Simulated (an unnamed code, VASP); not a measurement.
Rb in VASP and in the unnamed code

The input INCAR:

```
  PREC = Accurate
  ENCUT = 520
  EDIFF = 1E-7
  ISMEAR = 0
  SIGMA = 0.15
  LREAL = F
  LASPH = T
  NELM = 80
  ALGO = Fast
  ISIF = 2
  LWAVE = F
  LCHARG = T
  GGA = PS
  LELF = T
  LVHAR = T
  NBANDS = 10
```

The input KPOINTS:

```
regular mesh
0
Gamma
  14 14 14
```

POSCAR

```
Rb
1.0
   -2.4999876517      2.4999876517      3.5349825394
    2.4999876517     -2.4999876517      3.5349825394
    2.4999876517      2.4999876517     -3.5349825394
Rb
1
Direct
    0.0000000000      0.0000000000      0.0000000000
```

Input for the unnamed code:

```yaml
crystal:
  lattice:
    - [-2.4999876517, 2.4999876517, 3.5349825394]
    - [2.4999876517, -2.4999876517, 3.5349825394]
    - [2.4999876517, 2.4999876517, -3.5349825394]
  atoms:
    - { symbol: Rb, position: [0.0, 0.0, 0.0] }
basis:
  ecutwfc: 420
kpoints:
  mp_grid: { grid: [14, 14, 14] }
hamiltonian:
  xc: pbesol
scf:
  occupations: { method: gaussian, width: 0.15 }
output:
  forces: true
  stress: true
  eigenvalues: true
```

Alike in both runs: task single point; functional PBEsol; k mesh 14 × 14 × 14; occupations gaussian, width 0.15 eV; no spin polarisation.

|  | VASP | unnamed code |
| --- | --- | --- |
| version | VASP 6.6.1 | unnamed code |
| potentials or method | VASP PAW PBE potentials, release 64 (Rb_sv) | scalar-relativistic, plane waves, PAW |
| plane-wave cutoff (eV) | 520 | 420 |
| valence electrons in the cell | 9 | 9 |

```csv
,VASP,unnamed code,unnamed code less VASP
gap on the k mesh at the Fermi level (eV),none,none,-
pressure (GPa),-0.1,-0.1,0.00
```

VASP's potentials were made for PBE, not for PBEsol. A gap of «none» marks a metal or a gap that the smearing closes. With one functional, cell and mesh, what is left measures potentials, basis and numerics.
